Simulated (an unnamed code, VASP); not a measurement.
AgI in VASP and in the unnamed code

INCAR

```
ALGO = Normal
EDIFF = 1E-7
EDIFFG = -0.002
ENCUT = 500
GGA = PS
GGA_COMPAT = F
IBRION = 2
ISIF = 3
ISMEAR = -1
LASPH = T
LCHARG = F
LREAL = F
LWAVE = F
NELM = 120
NELMIN = 4
NSW = 100
PREC = Accurate
SIGMA = 0.1
```

Contents of KPOINTS:

```
k-points
0
Gamma
  8 8 4
```

The input POSCAR:

```
AgI
1.0
    4.5900000000      0.0000000000      0.0000000000
   -2.2950000000      3.9750566034      0.0000000000
    0.0000000000      0.0000000000      7.5200000000
Ag I
2 2
Direct
    0.6666666667      0.3333333333      0.6300000000
    0.3333333333      0.6666666667      0.1300000000
    0.6666666667      0.3333333333      0.0000000000
    0.3333333333      0.6666666667      0.5000000000
```

Input for the unnamed code:

```yaml
crystal:
  lattice:
    - [4.59000000001, 0.0, 0.0]
    - [-2.29500000001, 3.97505660338, 0.0]
    - [0.0, 0.0, 7.52]
  atoms:
    - { symbol: Ag, position: [0.666666666667, 0.333333333333, 0.63] }
    - { symbol: Ag, position: [0.333333333333, 0.666666666667, 0.13] }
    - { symbol: I, position: [0.666666666667, 0.333333333333, 0.0] }
    - { symbol: I, position: [0.333333333333, 0.666666666667, 0.5] }
kpoints:
  mp_grid: { grid: [8, 8, 4] }
scf:
  occupations: { method: fermi_dirac, width: 0.1 }
hamiltonian:
  xc: pbesol
  pseudopotentials: { kind: paw }
relax:
  f_tol: 0.002
  max_steps: 80
  cell: {}
output:
  forces: true
  stress: true
  write_density: true
  write_potential: true
  elf: true
  volumetric_format: npy
```

Alike in both runs: task relaxation of cell and atoms; functional PBEsol; k mesh 8 × 8 × 4; occupations fermi-dirac, width 0.1 eV; no spin polarisation.

|  | VASP | unnamed code |
| --- | --- | --- |
| version | VASP 6.6.1 | unnamed code |
| potentials or method | VASP PAW PBE potentials, release 64 (Ag, I) | PAW with the unnamed code's default frozen-core files, scalar-relativistic |
| plane-wave cutoff (eV) | 500 | 420 |
| valence electrons in the cell | 36 | 72 |

|  | VASP | unnamed code | unnamed code less VASP |
| --- | --- | --- | --- |
| relaxed volume (Å³/atom) | 33.51 | 33.54 | +0.036 |
| relaxed length of the cell vector where the two differ most in proportion (Å) | 7.450 | 7.454 | +0.0035 |

VASP's potentials were made for PBE, not for PBEsol. VASP's potentials hold 36 valence electrons a cell and the unnamed code's 72, so a difference there can come from the potentials and not from the codes.

Neither program's run includes spin-orbit coupling.

How long it took:

- unnamed code: 55 s of wall time on 1 thread of an Intel Xeon Platinum 8488C (Sapphire Rapids), started by `dft run input.yaml --threads 1 --pin off --max-ram 3072MiB --backend cpu --events-out ev --progress --plain --runs-dir out`.

Each time is that of a single run on a host shared with other jobs, which can slow it. The unnamed code's time covers its whole relaxation, of 5 steps. The unnamed code was a development build.
